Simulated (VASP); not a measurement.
# Sr (Im-3m) in VASP: notebook

Runs on Sr. Level: PBEsol. Tasks: single point, relaxation of cell and atoms.

All numbers are computed with VASP 6.6.1; they aren't measurements. Logs are shortened: lines on timing, memory, paths and dates and some standing lists are left out, and cuts for length are marked.

### 1 The cell of the first run

The structure is cubic, space group Im-3m (No. 229). The conventional cell has a = 4.870 Å, b = 4.870 Å, c = 4.870 Å, α = 90.00°, β = 90.00°, γ = 90.00°. Within 5.5 Å of Sr (site symmetry m-3m) lie 14 Sr at 4.22 to 4.87 Å.

This isn't the form of Sr at room conditions, which is fcc.

### 2 Single point, PBEsol

INCAR

```
SYSTEM = Sr
  ALGO = Normal
  EDIFF = 1E-6
  ENCUT = 500
  GGA = PS
  GGA_COMPAT = .False.
  ISIF = 2
  ISMEAR = 0
  LASPH = .True.
  LCHARG = .False.
  LREAL = .False.
  LWAVE = .False.
  NBANDS = 11
  NELM = 120
  PREC = Accurate
  SIGMA = 0.1
```

KPOINTS

```
k-points
0
Gamma
  6 6 6
  0 0 0
```

POSCAR

```
Sr
1.0
   -2.4350000000      2.4350000000      2.4350000000
    2.4350000000     -2.4350000000      2.4350000000
    2.4350000000      2.4350000000     -2.4350000000
Sr
1
Direct
    0.0000000000      0.0000000000      0.0000000000
```

Potentials or basis: VASP PAW PBE potentials, release 64 (Sr_sv).

Run with:

```
cat potpaw_PBE.64/Sr_sv/POTCAR > POTCAR
mpirun -np 1 vasp_std > vasp.out
```

OUTCAR:

```text
SYSTEM = Sr
   EDIFF = 1E-6
   ENCUT = 500
   GGA = PS
   ISIF = 2
   ISMEAR = 0
   LASPH = .True.
   LREAL = .False.
   NELM = 120
   PREC = Accurate

 ion  position               nearest neighbor table
   1  0.000  0.000  0.000-

  LATTYP: Found a body centered cubic cell.
 ALAT       =     4.8700000000

  Lattice vectors:

 A1 = (  -2.4350000000,   2.4350000000,   2.4350000000)
 A2 = (   2.4350000000,  -2.4350000000,   2.4350000000)
 A3 = (   2.4350000000,   2.4350000000,  -2.4350000000)

Analysis of symmetry for initial positions (statically):
=====================================================================
 Subroutine PRICEL returns:
 Original cell was already a primitive cell.

 Routine SETGRP: Setting up the symmetry group for a
 body centered cubic supercell.

 Subroutine GETGRP returns: Found 48 space group operations
 (whereof 48 operations were pure point group operations)
 out of a pool of 48 trial point group operations.

The static configuration has the point symmetry O_h .

Analysis of symmetry for dynamics (positions and initial velocities):
=====================================================================
 Subroutine PRICEL returns:
 Original cell was already a primitive cell.

 Routine SETGRP: Setting up the symmetry group for a
 body centered cubic supercell.

 Subroutine GETGRP returns: Found 48 space group operations
 (whereof 48 operations were pure point group operations)
 out of a pool of 48 trial point group operations.

The dynamic configuration has the point symmetry O_h .

 Subroutine INISYM returns: Found 48 space group operations
 (whereof 48 operations are pure point group operations),
 and found     1 'primitive' translations

----------------------------------------------------------------------------------------

                                     Primitive cell

  volume of cell :      57.7507

  direct lattice vectors                    reciprocal lattice vectors
    -2.435000000  2.435000000  2.435000000     0.000000000  0.205338809  0.205338809
     2.435000000 -2.435000000  2.435000000     0.205338809  0.000000000  0.205338809
     2.435000000  2.435000000 -2.435000000     0.205338809  0.205338809  0.000000000

  length of vectors
     4.217543716  4.217543716  4.217543716     0.290392929  0.290392929  0.290392929

  position of ions in fractional coordinates (direct lattice)
     0.000000000  0.000000000  0.000000000

  ion indices of the primitive-cell ions
   primitive index   ion index
                 1           1

----------------------------------------------------------------------------------------

 KPOINTS: k-points

Automatic generation of k-mesh.
 Grid dimensions read from file:
 generate k-points for:    6    6    6

 Generating k-lattice:

  Cartesian coordinates                     Fractional coordinates (reciprocal lattice)
     0.000000000  0.034223135  0.034223135     0.166666667  0.000000000  0.000000000
     0.034223135  0.000000000  0.034223135     0.000000000  0.166666667  0.000000000
     0.034223135  0.034223135  0.000000000     0.000000000  0.000000000  0.166666667

  Length of vectors
     0.048398821  0.048398821  0.048398821

  Shift w.r.t. Gamma in fractional coordinates (k-lattice)
     0.000000000  0.000000000  0.000000000

 Subroutine IBZKPT returns following result:
 ===========================================

 Found     16 irreducible k-points:

 Following reciprocal coordinates:
            Coordinates               Weight
  0.000000  0.000000  0.000000      1.000000
  0.166667  0.000000  0.000000     12.000000
  0.333333  0.000000  0.000000     12.000000
  0.500000  0.000000  0.000000      6.000000
  0.166667  0.166667  0.000000     24.000000
  0.333333  0.166667  0.000000     48.000000
[... 8 lines left out ...]
  0.500000  0.500000  0.333333     12.000000
  0.500000  0.500000  0.500000      1.000000
   k-points           NKPTS =     16   k-points in BZ     NKDIM =     16   number of bands    NBANDS=     11
   number of dos      NEDOS =    301   number of ions     NIONS =      1
   total plane-waves  NPLWV =  32768
   dimension x,y,z NGX =    32 NGY =   32 NGZ =   32
   dimension x,y,z NGXF=    64 NGYF=   64 NGZF=   64
   ions per type =               1
   NGX,Y,Z   is equivalent  to a cutoff of  12.61, 12.61, 12.61 a.u.
   NGXF,Y,Z  is equivalent  to a cutoff of  25.23, 25.23, 25.23 a.u.
 SYSTEM =  Sr
   PREC   = accura    normal or accurate (medium, high low for compatibility)
   ISTART =      0    job   : 0-new  1-cont  2-samecut
   ICHARG =      2    charge: 1-file 2-atom 10-const
   ISPIN  =      1    spin polarized calculation?
   LNONCOLLINEAR =      F non collinear calculations
   LSORBIT =      F    spin-orbit coupling
   LASPH  =      T    aspherical Exc in radial PAW
   ENCUT  =  500.0 eV  36.75 Ry    6.06 a.u.   7.69  7.69  7.69*2*pi/ulx,y,z
   NELM   =    120;   NELMIN=  2; NELMDL= -5     # of ELM steps
   EDIFF  = 0.1E-05   stopping-criterion for ELM
   LREAL  =      F    real-space projection
   EDIFFG = 0.1E-04   stopping-criterion for IOM
   NSW    =      0    number of steps for IOM
   IBRION =     -1    ionic relax: 0-MD 1-quasi-New 2-CG
   NFREE  =      0    steps in history (QN), initial steepest desc. (CG)
   ISIF   =      2    stress and relaxation
   ISYM   =      2    0-nonsym 1-usesym 2-fastsym
   POTIM  = 0.5000    time-step for ionic-motion
   TEBEG  =    0.0;   TEEND  =   0.0 temperature during run
   PSTRESS=    0.0 pullay stress
   NELECT =      10.0000    total number of electrons
   NUPDOWN=      -1.0000    fix difference up-down
   EMIN   =  10.00;   EMAX   =-10.00  energy-range for DOS
   EFERMI =   0.00;   METHOD = LEGACY
   ISMEAR =     0;   SIGMA  =   0.10  broadening in eV -4-tet -1-fermi 0-gaus
   EFERMI_NEDOS =   21; number of points for ismear=-14 and -15
   IALGO  =     38    algorithm
   IMIX   =      4    mixing-type and parameters
     AMIX     =   0.40;   BMIX     =  1.00
     AMIX_MAG =   1.60;   BMIX_MAG =  1.00
  volume/ion in A,a.u.               =      57.75       389.72
  Fermi-wavevector in a.u.,A,eV,Ry     =   0.912478  1.724334 11.328437  0.832617
  Thomas-Fermi vector in A             =   2.036879
   LORBIT       =      0    0 simple, 1 ext, 2 COOP (PROOUT), +10 PAW based schemes
   GGA     = PS    functional components
   LHFCALC =     F    Hartree Fock is set to
   AEXX    =    0.0000 exact exchange contribution
   IVDW    =     0    specifies the selected vdW correction
   LEPSILON=     F    determine dielectric tensor
   LRPA    =     F    only Hartree local field effects (RPA)
 non-spin polarized calculation
 Gauss-broadening in eV      SIGMA  =   0.10
  energy-cutoff  :      500.00
  volume of cell :       57.75
 maximum number of plane-waves:      1484
   NGX = 15   NGY = 15   NGZ = 15

 number of electron      10.0000000 magnetization

 Free energy of the ion-electron system (eV)
  ---------------------------------------------------
  ext. energy  EPLUGINS =         0.00000000
  ---------------------------------------------------
  free energy    TOTEN  =        -1.80513725 eV

  energy without entropy =       -1.79638059  energy(sigma->0) =       -1.80075892

 E-fermi :   1.3743     XC(G=0):  -7.2793

 val. band max:        1.3714868579   @ k =   0.5000   0.5000   0.3333
 cond. band min:       1.4291179271   @ k =   0.5000   0.5000   0.1667
 fundamental gap:      0.0576310692
 Fermi energy:         1.3742955227

 k-point     1 :       0.0000    0.0000    0.0000
  band No.  band energies     occupation
      1     -35.2958      2.00000
      2     -17.2028      2.00000
      3     -17.2028      2.00000
      4     -17.2028      2.00000
      5      -2.2393      2.00000
      6       3.6408      0.00000
      7       3.6408      0.00000
      8       3.6408      0.00000
      9       4.9193      0.00000
     10       4.9193      0.00000
     11       9.2456      0.00000

 k-point     2 :       0.1667    0.0000    0.0000
  band No.  band energies     occupation
      1     -35.2928      2.00000
      2     -17.2459      2.00000
      3     -17.2171      2.00000
      4     -17.2028      2.00000
      5      -1.7965      2.00000
      6       3.2664      0.00000
      7       3.2966      0.00000
      8       4.0700      0.00000
      9       4.6258      0.00000
     10       4.9191      0.00000
     11       9.4548      0.00000

 k-point     3 :       0.3333    0.0000    0.0000
  band No.  band energies     occupation
      1     -35.2867      2.00000
      2     -17.3300      2.00000
      3     -17.2455      2.00000
      4     -17.2027      2.00000
      5      -0.6422      2.00000
      6       2.2277      0.00000
      7       2.7625      0.00000
      8       4.7764      0.00000
      9       5.1057      0.00000
     10       5.2764      0.00000
     11       7.7963      0.00000

 k-point     4 :       0.5000    0.0000    0.0000
  band No.  band energies     occupation
      1     -35.2836      2.00000
      2     -17.3711      2.00000
      3     -17.2597      2.00000
      4     -17.2026      2.00000
      5       0.3531      2.00000
      6       1.5075      0.05959
      7       2.5428      0.00000
      8       4.7090      0.00000
      9       5.3741      0.00000
     10       6.5250      0.00000
     11       6.9625      0.00000

 k-point     5 :       0.1667    0.1667    0.0000
  band No.  band energies     occupation
      1     -35.2882      2.00000
      2     -17.3030      2.00000
      3     -17.2348      2.00000
      4     -17.2126      2.00000
      5      -0.9830      2.00000
      6       2.5919      0.00000
      7       2.8281      0.00000
      8       4.4920      0.00000
      9       4.8677      0.00000
     10       5.2227      0.00000
     11       8.2199      0.00000
[... 99 lines left out ...]
 k-point    13 :      -0.3333    0.5000    0.1667
  band No.  band energies     occupation
      1     -35.2801      2.00000
      2     -17.3388      2.00000
      3     -17.3016      2.00000
      4     -17.2465      2.00000
      5       0.8812      2.00000
      6       1.7005      0.00000
      7       2.5319      0.00000
      8       4.2300      0.00000
      9       4.7274      0.00000
     10       6.2756      0.00000
     11       6.6388      0.00000

 k-point    14 :      -0.3333    0.3333    0.3333
  band No.  band energies     occupation
      1     -35.2791      2.00000
      2     -17.3140      2.00000
      3     -17.2928      2.00000
      4     -17.2928      2.00000
      5       0.6043      2.00000
      6       1.8655      0.00000
      7       3.7089      0.00000
      8       3.7089      0.00000
      9       4.2469      0.00000
     10       5.3253      0.00000
     11       8.2638      0.00000

 k-point    15 :       0.5000    0.5000    0.3333
  band No.  band energies     occupation
      1     -35.2765      2.00000
      2     -17.3361      2.00000
      3     -17.3083      2.00000
      4     -17.2945      2.00000
      5       1.3096      1.63989
      6       1.3715      1.03168
      7       3.4299      0.00000
      8       3.8834      0.00000
      9       4.9842      0.00000
     10       6.2388      0.00000
     11       6.5773      0.00000

 k-point    16 :       0.5000    0.5000    0.5000
  band No.  band energies     occupation
      1     -35.2741      2.00000
      2     -17.3244      2.00000
      3     -17.3244      2.00000
      4     -17.3244      2.00000
      5       1.2671      1.87042
      6       1.2671      1.87042
      7       4.7555      0.00000
      8       4.7555      0.00000
      9       4.7555      0.00000
     10       6.1507      0.00000
     11       6.1507      0.00000

------------------------ aborting loop because EDIFF is reached ----------------------------------------

  FORCE on cell =-STRESS in cart. coord.  units (eV):
  Direction    XX          YY          ZZ          XY          YZ          ZX
  --------------------------------------------------------------------------------------
  -------------------------------------------------------------------------------------
  Total       -0.4792610     -0.4792610     -0.4792610     -0.0000000     -0.0000000      0.0000000
  in kB      -13.2961454    -13.2961454    -13.2961454     -0.0000000     -0.0000000      0.0000000
  external PRESSURE =     -13.2961454 kB  Pullay stress =       0.0000000 kB

 VOLUME and BASIS-vectors are now :
 -----------------------------------------------------------------------------
  energy-cutoff  :      500.00
  volume of cell :       57.75
      direct lattice vectors                 reciprocal lattice vectors
    -2.435000000  2.435000000  2.435000000     0.000000000  0.205338809  0.205338809
     2.435000000 -2.435000000  2.435000000     0.205338809  0.000000000  0.205338809
     2.435000000  2.435000000 -2.435000000     0.205338809  0.205338809  0.000000000

 POSITION                                       TOTAL-FORCE (eV/Angst)
 -----------------------------------------------------------------------------------
      0.00000      0.00000      0.00000         0.000000      0.000000     -0.000000
 -----------------------------------------------------------------------------------
    total drift:                                0.000000      0.000000     -0.000000

  FREE ENERGIE OF THE ION-ELECTRON SYSTEM (eV)
  ---------------------------------------------------
  free  energy   TOTEN  =        -1.8051372475 eV

  energy  without entropy=       -1.7963805924  energy(sigma->0) =       -1.80075892
```

It took 9.7 s on 1 thread of Intel Xeon (Emerald Rapids), shared host; peak memory 0.17 GiB.

What came out:

| Property | Result |
| --- | --- |
| Free energy | -1.8051 eV |
| Pressure | -1.3 GPa |
| Band gap on the k mesh | zero (bands 5 and 6 overlap by 0.26 eV) |

Levels at points of the mesh, in eV from the Fermi level:
| k point | band 2 | band 3 | band 4 | band 5 | band 6 | band 7 | band 8 | band 9 |
| --- | --- | --- | --- | --- | --- | --- | --- | --- |
| (0.00, 0.00, 0.00) | -18.58 | -18.58 | -18.58 | -3.61 | 2.27 | 2.27 | 2.27 | 3.55 |
| (0.50, 0.00, 0.00) | -18.75 | -18.63 | -18.58 | -1.02 | 0.13 | 1.17 | 3.33 | 4.00 |
| (0.50, 0.50, 0.50) | -18.70 | -18.70 | -18.70 | -0.11 | -0.11 | 3.38 | 3.38 | 3.38 |

Caveat: the PAW data sets were made with another functional, which shifts forces and pressure a little.

### 3 Relaxation of cell and atoms, PBEsol

INCAR

```
SYSTEM = Sr
PREC = Accurate
ENCUT = 500
EDIFF = 1E-7
ISMEAR = 0
SIGMA = 0.1
LREAL = .False.
LASPH = .True.
NELM = 120
ALGO = Normal
ISIF = 3
LWAVE = .False.
LCHARG = .False.
GGA = PS
IBRION = 2
NSW = 100
EDIFFG = -0.005
GGA_COMPAT = .False.
NELMIN = 4
```

KPOINTS

```
Automatic mesh
0
Gamma
  12 12 12
  0 0 0
```

POSCAR is that of step 2.

Potentials or basis: VASP PAW PBE potentials, release 64 (Sr_sv).

Run with:

```
cat potpaw_PBE.64/Sr_sv/POTCAR > POTCAR
mpirun -np 1 vasp_std > vasp.out
```

Run time: 88 s. Hardware: 1 thread of Intel Xeon 8481C, shared host; peak memory 0.21 GiB.

It converged, with:

```yaml
Free_energy: -1.8399 eV
Relaxed_volume: 50.96 Å³/atom
Relaxed_cell: a = 4.045 Å, b = 4.045 Å, c = 4.045 Å, α = 109.47°, β = 109.47°, γ = 109.47°
Space_group_after_relaxing_to_0.1_Å: Im-3m (No. 229)
Energy_gained_by_relaxing: 29.3 meV/atom
Ionic_steps: 4
Pressure_after_relaxing: 0.0 GPa
Band_gap_on_the_k_mesh: zero (bands 5 and 6 overlap by 0.60 eV)
```

The path:
```csv
step,energy change (eV),largest force (eV/Å),pressure (GPa),volume (Å³)
1,0.0000,0.0000,-1.26,57.75
2,-0.0227,0.0000,-0.67,54.04
3,-0.0292,0.0000,-0.09,51.34
4,-0.0293,0.0000,0.00,50.96
```

Final structure:
```xyz
1
Lattice="-2.3356 2.3356 2.3356 2.3356 -2.3356 2.3356 2.3356 2.3356 -2.3356" Properties=species:S:1:pos:R:3 pbc="T T T"
Sr    2.3356    2.3356    2.3356
```

Levels at points of the mesh, in eV from the Fermi level:
| k point | band 3 | band 4 | band 5 | band 6 | band 7 | band 8 |
| --- | --- | --- | --- | --- | --- | --- |
| (0.00, 0.00, 0.00) | -18.26 | -18.26 | -3.76 | 2.46 | 2.46 | 2.46 |
| (0.50, 0.00, 0.00) | -18.35 | -18.26 | -1.06 | 0.36 | 1.21 | 3.72 |
| (0.50, 0.50, 0.50) | -18.45 | -18.45 | -0.23 | -0.23 | 3.93 | 3.93 |

Caveat: the PAW data sets were made with another functional, which shifts forces and pressure a little.

The gap in the log of VASP goes by the Fermi energy; the results here count the filled bands.